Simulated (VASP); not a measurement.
GaSe, 8 atoms in the cell. It takes space group P6_3/mmc (No. 194, hexagonal). Conventional cell: a = 3.746 Å, b = 3.746 Å, c = 16.378 Å, α = 90.00°, β = 90.00°, γ = 120.00°. Within 3.2 Å of Ga (site symmetry 3m) lie 1 Ga at 2.43 Å and 3 Se at 2.46 Å. Se (site symmetry 3m) has 3 Ga at 2.46 Å within 3.2 Å. 

* Program: VASP 6.6.1
* Task: single point
* Functional: PBEsol
* Potentials or basis: VASP PAW PBE potentials, release 64 (Ga_d, Se)
* Cutoff: 500 eV
* k mesh: 12 × 12 × 4
* Occupations: gaussian, width 0.02 eV
* Spin: no spin polarisation
* Dipole correction: no
* Further INCAR settings: ALGO = Normal; EDIFF = 1e-06; NBANDS = 48

Potentials or basis: VASP PAW PBE potentials, release 64 (Ga_d, Se).

Launch:

```console
$ cat potpaw_PBE.64/Ga_d/POTCAR potpaw_PBE.64/Se/POTCAR > POTCAR
$ mpirun -np 1 vasp_std > vasp.out
```

Hardware: 1 thread of Intel Xeon 8259CL (shared host).

Question: Estimate the wall time of this run.

Answer: Run time: 15 min on 1 thread of Intel Xeon 8259CL, on a shared host, peak memory 0.51 GiB. Counts: scf iterations 14, k points 57.
